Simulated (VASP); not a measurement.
# I2 in VASP: notebook, part 2 of 2

VASP 6.6.1. The steps go on from the part before.

## (3) Single point, PBE+D4

File INCAR:

```
PREC = Accurate
ENCUT = 400
EDIFF = 1E-6
ISMEAR = 0
SIGMA = 0.005
LREAL = False
LASPH = True
NELM = 120
ALGO = Normal
ISIF = 2
LWAVE = False
LCHARG = False
GGA = PE
IVDW = 13
NBANDS = 14
GGA_COMPAT = False
NELMDL = -8
```

File KPOINTS:

```
regular mesh
0
Gamma
  1 1 1
```

File POSCAR:

```
I
1.0
   12.9797068966      0.0000000000      0.0000000000
    0.0000000000     13.4797068966      0.0000000000
    0.0000000000      0.0000000000     13.9797068966
I
2
Direct
    0.6012407500      0.5404090800      0.5099643100
    0.4080158800      0.4720564300      0.4900388200
```

Potentials or basis: VASP PAW PBE potentials, release 64 (I).

Started as:

```console
$ cat potpaw_PBE.64/I/POTCAR > POTCAR
$ mpirun -np 1 vasp_gam > vasp.out
```

OUTCAR:

```text
PREC = Accurate
   ENCUT = 400
   EDIFF = 1E-6
   ISMEAR = 0
   LREAL = False
   LASPH = True
   NELM = 120
   ISIF = 2
   GGA = PE
   IVDW = 13
   NELMDL = -8

 ion  position               nearest neighbor table
   1  0.601  0.540  0.510-   2 2.69
   2  0.408  0.472  0.490-   1 2.69

  LATTYP: Found a simple orthorhombic cell.
 ALAT       =    12.9797068966
 B/A-ratio  =     1.0385216711
 C/A-ratio  =     1.0770433422

  Lattice vectors:

 A1 = (  12.9797068966,   0.0000000000,   0.0000000000)
 A2 = (   0.0000000000,  13.4797068966,   0.0000000000)
 A3 = (   0.0000000000,   0.0000000000,  13.9797068966)

Analysis of symmetry for initial positions (statically):
=====================================================================
 Subroutine PRICEL returns:
 Original cell was already a primitive cell.

 Routine SETGRP: Setting up the symmetry group for a
 simple orthorhombic supercell.

 Subroutine GETGRP returns: Found  2 space group operations
 (whereof  1 operations were pure point group operations)
 out of a pool of  8 trial point group operations.

The static configuration has the point symmetry C_1 .
 The point group associated with its full space group is S_2 .

Analysis of symmetry for dynamics (positions and initial velocities):
=====================================================================
 Subroutine PRICEL returns:
 Original cell was already a primitive cell.

 Routine SETGRP: Setting up the symmetry group for a
 simple orthorhombic supercell.

 Subroutine GETGRP returns: Found  2 space group operations
 (whereof  1 operations were pure point group operations)
 out of a pool of  8 trial point group operations.

The dynamic configuration has the point symmetry C_1 .
 The point group associated with its full space group is S_2 .

 Subroutine INISYM returns: Found  2 space group operations
 (whereof  1 operations are pure point group operations),
 and found     1 'primitive' translations

----------------------------------------------------------------------------------------

                                     Primitive cell

  volume of cell :    2445.9265

  direct lattice vectors                    reciprocal lattice vectors
    12.979706897  0.000000000  0.000000000     0.077043342  0.000000000  0.000000000
     0.000000000 13.479706897  0.000000000     0.000000000  0.074185589  0.000000000
     0.000000000  0.000000000 13.979706897     0.000000000  0.000000000  0.071532258

  length of vectors
    12.979706897 13.479706897 13.979706897     0.077043342  0.074185589  0.071532258

  position of ions in fractional coordinates (direct lattice)
     0.601240750  0.540409080  0.509964310
     0.408015880  0.472056430  0.490038820

  ion indices of the primitive-cell ions
   primitive index   ion index
                 1           1
                 2           2

----------------------------------------------------------------------------------------

 KPOINTS: regular mesh

Automatic generation of k-mesh.
 Grid dimensions read from file:
 generate k-points for:    1    1    1

 Generating k-lattice:

  Cartesian coordinates                     Fractional coordinates (reciprocal lattice)
     0.077043342  0.000000000  0.000000000     1.000000000  0.000000000  0.000000000
     0.000000000  0.074185589  0.000000000     0.000000000  1.000000000  0.000000000
     0.000000000  0.000000000  0.071532258     0.000000000  0.000000000  1.000000000

  Length of vectors
     0.077043342  0.074185589  0.071532258

  Shift w.r.t. Gamma in fractional coordinates (k-lattice)
     0.000000000  0.000000000  0.000000000

 Subroutine IBZKPT returns following result:
 ===========================================

 Found      1 irreducible k-points:

 Following reciprocal coordinates:
            Coordinates               Weight
  0.000000  0.000000  0.000000      1.000000
   k-points           NKPTS =      1   k-points in BZ     NKDIM =      1   number of bands    NBANDS=     14
   number of dos      NEDOS =    301   number of ions     NIONS =      2
   total plane-waves  NPLWV = 777600
   dimension x,y,z NGX =    90 NGY =   90 NGZ =   96
   dimension x,y,z NGXF=   180 NGYF=  180 NGZF=  192
   ions per type =               2
   NGX,Y,Z   is equivalent  to a cutoff of  11.53, 11.10, 11.42 a.u.
   NGXF,Y,Z  is equivalent  to a cutoff of  23.05, 22.20, 22.83 a.u.
 SYSTEM =  unknown system
   PREC   = accura    normal or accurate (medium, high low for compatibility)
   ISTART =      0    job   : 0-new  1-cont  2-samecut
   ICHARG =      2    charge: 1-file 2-atom 10-const
   ISPIN  =      1    spin polarized calculation?
   LNONCOLLINEAR =      F non collinear calculations
   LSORBIT =      F    spin-orbit coupling
   LASPH  =      T    aspherical Exc in radial PAW
   ENCUT  =  400.0 eV  29.40 Ry    5.42 a.u.  21.17 21.98 22.80*2*pi/ulx,y,z
   NELM   =    120;   NELMIN=  2; NELMDL= -8     # of ELM steps
   EDIFF  = 0.1E-05   stopping-criterion for ELM
   LREAL  =      F    real-space projection
   EDIFFG = 0.1E-04   stopping-criterion for IOM
   NSW    =      0    number of steps for IOM
   IBRION =     -1    ionic relax: 0-MD 1-quasi-New 2-CG
   NFREE  =      0    steps in history (QN), initial steepest desc. (CG)
   ISIF   =      2    stress and relaxation
   ISYM   =      2    0-nonsym 1-usesym 2-fastsym
   POTIM  = 0.5000    time-step for ionic-motion
   TEBEG  =    0.0;   TEEND  =   0.0 temperature during run
   PSTRESS=    0.0 pullay stress
   NELECT =      14.0000    total number of electrons
   NUPDOWN=      -1.0000    fix difference up-down
   EMIN   =  10.00;   EMAX   =-10.00  energy-range for DOS
   EFERMI =   0.00;   METHOD = LEGACY
   ISMEAR =     0;   SIGMA  =   0.01  broadening in eV -4-tet -1-fermi 0-gaus
   EFERMI_NEDOS =   21; number of points for ismear=-14 and -15
   IALGO  =     38    algorithm
   IMIX   =      4    mixing-type and parameters
     AMIX     =   0.40;   BMIX     =  1.00
     AMIX_MAG =   1.60;   BMIX_MAG =  1.00
  volume/ion in A,a.u.               =    1222.96      8252.96
  Fermi-wavevector in a.u.,A,eV,Ry     =   0.292844  0.553395  1.166803  0.085758
  Thomas-Fermi vector in A             =   1.153910
   LORBIT       =      0    0 simple, 1 ext, 2 COOP (PROOUT), +10 PAW based schemes
   GGA     = PE    functional components
   LHFCALC =     F    Hartree Fock is set to
   AEXX    =    0.0000 exact exchange contribution
   IVDW    =    13    specifies the selected vdW correction
   LEPSILON=     F    determine dielectric tensor
   LRPA    =     F    only Hartree local field effects (RPA)
 non-spin polarized calculation
 Gauss-broadening in eV      SIGMA  =   0.01
  energy-cutoff  :      400.00
  volume of cell :     2445.93
 maximum number of plane-waves:     22175
 NGX is ok and might be reduce to    90

 number of electron      13.9999999 magnetization

 Free energy of the ion-electron system (eV)
  ---------------------------------------------------
  ext. energy  EPLUGINS =         0.00000000
  ---------------------------------------------------
  free energy    TOTEN  =        -2.67159223 eV

  energy without entropy =       -2.67159223  energy(sigma->0) =       -2.67159223

 E-fermi :  -5.9646     XC(G=0):  -0.6124

 val. band max:       -5.9962060331   @ k =   0.0000   0.0000   0.0000
 cond. band min:      -4.1828177024   @ k =   0.0000   0.0000   0.0000
 fundamental gap:      1.8133883307
 Fermi energy:        -5.9645871586

 k-point     1 :       0.0000    0.0000    0.0000
  band No.  band energies     occupation
      1     -18.5471      2.00000
      2     -16.3935      2.00000
      3      -9.3034      2.00000
      4      -7.5761      2.00000
      5      -7.5757      2.00000
      6      -5.9966      2.00000
      7      -5.9962      2.00000
      8      -4.1828      0.00000
      9      -0.3949      0.00000
     10       0.5256      0.00000
     11       0.5883      0.00000
     12       0.6178      0.00000
     13       0.7006      0.00000
     14       0.7463      0.00000

------------------------ aborting loop because EDIFF is reached ----------------------------------------

  DFT-D4 for vdW energy calculation

  Edisp (eV):   -0.05827

  FORCE on cell =-STRESS in cart. coord.  units (eV):
  Direction    XX          YY          ZZ          XY          YZ          ZX
  --------------------------------------------------------------------------------------
  -------------------------------------------------------------------------------------
  Total      -0.10168    -0.01977    -0.00884    -0.03391    -0.00355    -0.01021
  in kB      -0.06660    -0.01295    -0.00579    -0.02221    -0.00233    -0.00669
  external pressure =       -0.03 kB  Pullay stress =        0.00 kB

 VOLUME and BASIS-vectors are now :
 -----------------------------------------------------------------------------
  energy-cutoff  :      400.00
  volume of cell :     2445.93
      direct lattice vectors                 reciprocal lattice vectors
    12.979706897  0.000000000  0.000000000     0.077043342  0.000000000  0.000000000
     0.000000000 13.479706897  0.000000000     0.000000000  0.074185589  0.000000000
     0.000000000  0.000000000 13.979706897     0.000000000  0.000000000  0.071532258

 POSITION                                       TOTAL-FORCE (eV/Angst)
 -----------------------------------------------------------------------------------
      7.80393      7.28456      7.12915        -0.037488     -0.013122     -0.004011
      5.29593      6.36318      6.85060         0.037488      0.013122      0.004011
 -----------------------------------------------------------------------------------
    total drift:                               -0.000000     -0.000001      0.000000

  FREE ENERGIE OF THE ION-ELECTRON SYSTEM (eV)
  ---------------------------------------------------
  free  energy   TOTEN  =        -2.7298635965 eV

  energy  without entropy=       -2.7298635965  energy(sigma->0) =       -2.72986360
```

It took 1.8 min on 1 thread of Intel Xeon 8481C, shared host; peak memory 1.2 GiB.

What came out:

| Property | Result |
| --- | --- |
| Free energy | -2.7299 eV |
| Largest force | 0.040 eV/Å |
| Gap between the frontier levels | 1.81 eV |
| Dispersion energy per atom | -0.029 eV |

Forces in eV/Å, atoms in the order of the input:
```
I   -0.037 -0.013 -0.004
I    0.037  0.013  0.004
```

Caveat: spin-orbit coupling is left out, which moves the levels of the heavy elements.

## (4) Single point, RPBE

File INCAR:

```
  PREC = Accurate
  ENCUT = 400
  EDIFF = 1E-6
  ISMEAR = 0
  SIGMA = 0.005
  LREAL = False
  LASPH = True
  NELM = 120
  ALGO = Normal
  ISIF = 2
  LWAVE = False
  LCHARG = False
  GGA = RP
  NBANDS = 14
  GGA_COMPAT = False
  NELMDL = -8
```

KPOINTS is that of step 3.

POSCAR is that of step 3.

Potentials or basis: VASP PAW PBE potentials, release 64 (I).

Started as:

```console
$ cat potpaw_PBE.64/I/POTCAR > POTCAR
$ mpirun -np 1 vasp_gam > vasp.out
```

OUTCAR:

```text
PREC = Accurate
   ENCUT = 400
   EDIFF = 1E-6
   ISMEAR = 0
   LREAL = False
   LASPH = True
   NELM = 120
   ISIF = 2
   GGA = RP
   NELMDL = -8

 ion  position               nearest neighbor table
   1  0.601  0.540  0.510-   2 2.69
   2  0.408  0.472  0.490-   1 2.69

  LATTYP: Found a simple orthorhombic cell.
 ALAT       =    12.9797068966
 B/A-ratio  =     1.0385216711
 C/A-ratio  =     1.0770433422

  Lattice vectors:

[... 178 lines left out ...]
     13       0.6379      0.00000
     14       0.6729      0.00000

------------------------ aborting loop because EDIFF is reached ----------------------------------------

  FORCE on cell =-STRESS in cart. coord.  units (eV):
  Direction    XX          YY          ZZ          XY          YZ          ZX
  --------------------------------------------------------------------------------------
  -------------------------------------------------------------------------------------
  Total        0.2429497      0.0278411     -0.0034236      0.0914841      0.0103861      0.0277023
  in kB        0.1591416      0.0182370     -0.0022426      0.0599257      0.0068033      0.0181461
  external PRESSURE =       0.0583787 kB  Pullay stress =       0.0000000 kB

 VOLUME and BASIS-vectors are now :
 -----------------------------------------------------------------------------
  energy-cutoff  :      400.00
  volume of cell :     2445.93
      direct lattice vectors                 reciprocal lattice vectors
    12.979706897  0.000000000  0.000000000     0.077043342  0.000000000  0.000000000
     0.000000000 13.479706897  0.000000000     0.000000000  0.074185589  0.000000000
     0.000000000  0.000000000 13.979706897     0.000000000  0.000000000  0.071532258

 POSITION                                       TOTAL-FORCE (eV/Angst)
 -----------------------------------------------------------------------------------
      7.80393      7.28456      7.12915         0.098698      0.036958      0.011134
      5.29593      6.36318      6.85060        -0.098698     -0.036958     -0.011134
 -----------------------------------------------------------------------------------
    total drift:                               -0.000000     -0.000001      0.000000

  FREE ENERGIE OF THE ION-ELECTRON SYSTEM (eV)
  ---------------------------------------------------
  free  energy   TOTEN  =        -2.5099243182 eV

  energy  without entropy=       -2.5099243182  energy(sigma->0) =       -2.50992432
```

OSZICAR:

```text
N       E                     dE             d eps       ncg     rms          rms(c)
DAV:   1     0.128967279611E+03    0.12897E+03   -0.22374E+03    28   0.434E+02
DAV:   2     0.401601421864E+02   -0.88807E+02   -0.84068E+02    48   0.633E+01
DAV:   3    -0.559170408345E+00   -0.40719E+02   -0.40614E+02    48   0.606E+01
[... 17 lines left out ...]
DAV:  21    -0.250990729833E+01   -0.15683E-04   -0.56737E-07    34   0.295E-03    0.500E-03
DAV:  22    -0.250991709349E+01   -0.97952E-05   -0.34516E-07    34   0.189E-03    0.266E-03
DAV:  23    -0.250992173332E+01   -0.46398E-05   -0.24412E-07    28   0.143E-03    0.427E-04
DAV:  24    -0.250992354303E+01   -0.18097E-05   -0.28528E-08    32   0.635E-04    0.882E-05
DAV:  25    -0.250992431822E+01   -0.77519E-06   -0.79747E-09    20   0.407E-04
   1 F= -.25099243E+01 E0= -.25099243E+01  d E =-.287491E-33
```

Run time: 2.1 min. Hardware: 1 thread of Intel Xeon 8481C, shared host; peak memory 1.2 GiB.

What came out:

| Property | Result |
| --- | --- |
| Free energy | -2.5099 eV |
| Largest force | 0.106 eV/Å |
| Gap between the frontier levels | 1.85 eV |

Forces in eV/Å, atoms in the order of the input:
```
I    0.099  0.037  0.011
I   -0.099 -0.037 -0.011
```

Caveat: the PAW data sets were made with another functional, which shifts forces and pressure a little; spin-orbit coupling is left out, which moves the levels of the heavy elements.

## (5) Summary

```tsv
level	gap on the mesh (eV)	largest force (eV/Å)
PBE	1.81	0.04
PBE+D4	1.81	0.04
RPBE	1.85	0.11
```

Alike in all rows: task single point; potentials or basis VASP PAW PBE potentials, release 64 (I); no spin polarisation; cell as given; k mesh 1 × 1 × 1; cutoff (eV) 400; smearing gaussian 0.005 eV.

On the cell as given the gap runs from 1.81 eV (PBE) to 1.85 eV (RPBE).

Caveats: spin-orbit coupling is left out, which moves the levels of the heavy elements; the PAW data sets were made with another functional, which shifts forces and pressure a little (at least some runs).

Total energies depend on the potentials used, so only differences within one code and one set of settings carry meaning.
